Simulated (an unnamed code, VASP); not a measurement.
**One calculation of Ni, two programs**

The input INCAR:

```
PREC = Accurate
ENCUT = 520
EDIFF = 1E-6
ISMEAR = -1
SIGMA = 0.05
LREAL = False
LASPH = True
NELM = 150
ALGO = Normal
ISIF = 2
LWAVE = False
LCHARG = True
ISPIN = 2
MAGMOM = 1 1 1 1 1 1
LORBIT = 11
LMAXMIX = 4
LDIPOL = True
IDIPOL = 3
DIPOL = 0.5 0.5 0.500
GGA = PE
LVHAR = True
LVACPOTAV = True
NBANDS = 43
KPAR = 2
```

Contents of KPOINTS:

```
Automatic mesh
0
Gamma
  19 19 1
```

POSCAR

```
Ni
1.0
    2.4880369585      0.0000000000      0.0000000000
   -1.2440184792      2.1547032116      0.0000000000
    0.0000000000      0.0000000000     17.0974000000
Ni
6
Direct
    0.1666666667      0.3333333333      0.2047086361
    0.5000000000      1.0000000000      0.3218753585
    0.8333333333      0.6666666667      0.4405149211
    0.1666666667      0.3333333333      0.5594796140
    0.5000000000      1.0000000000      0.6781215797
    0.8333333333      0.6666666667      0.7952913639
```

Input for the unnamed code:

```yaml
crystal:
  lattice:
    - [2.4880369585, 0.0, 0.0]
    - [-1.2440184792, 2.1547032116, 0.0]
    - [0.0, 0.0, 17.0974]
  atoms:
    - { symbol: Ni, position: [0.1666666667, 0.3333333333, 0.2047086361], spin: 1.0 }
    - { symbol: Ni, position: [0.5, 1.0, 0.3218753585], spin: 1.0 }
    - { symbol: Ni, position: [0.8333333333, 0.6666666667, 0.4405149211], spin: 1.0 }
    - { symbol: Ni, position: [0.1666666667, 0.3333333333, 0.559479614], spin: 1.0 }
    - { symbol: Ni, position: [0.5, 1.0, 0.6781215797], spin: 1.0 }
    - { symbol: Ni, position: [0.8333333333, 0.6666666667, 0.7952913639], spin: 1.0 }
magnetization:
  spin_polarized: true
kpoints:
  mp_grid: { grid: [19, 19, 1] }
scf:
  occupations: { method: fermi_dirac, width: 0.05 }
hamiltonian:
  xc: pbe
  pseudopotentials: { kind: all_electron, lapw: { basis_error: 0.001 } }
output:
  forces: true
  stress: true
  eigenvalues: true
efield:
  axis: 3
  amplitude: 0
  dipole_correction: true
```

Alike in both runs: task single point; functional PBE; k mesh 19 × 19 × 1; occupations fermi-dirac, width 0.05 eV; collinear spin.

|  | VASP | unnamed code |
| --- | --- | --- |
| version | VASP 6.6.1 | unnamed code |
| potentials or method | VASP PAW PBE potentials, release 64 (Ni), cutoff 520 eV | all-electron LAPW, scalar-relativistic |

```csv
,VASP,unnamed code,unnamed code less VASP
net moment per atom (μB),0.65,0.66,+0.015
size of the moment on the site where the two differ most (μB),0.67,0.71,+0.032
```

Site moments also hang on the region over which each program counts them. The unnamed code ran all-electron here, and VASP with PAW potentials. The unnamed code's warnings: vacuum density over bound.

How long it took:

- unnamed code: 213 s of wall time on 3 threads of an Intel Xeon 6975P-C (Granite Rapids), started by `dft run input.yaml --threads 3 --pin off --max-ram 9216MiB --backend cpu --events-out ev --progress --plain --runs-dir out`.

Each time is that of a single run on a host shared with other jobs, which can slow it. A run may also have computed things that aren't shown. The unnamed code was a development build. These times show the scale of the cost.
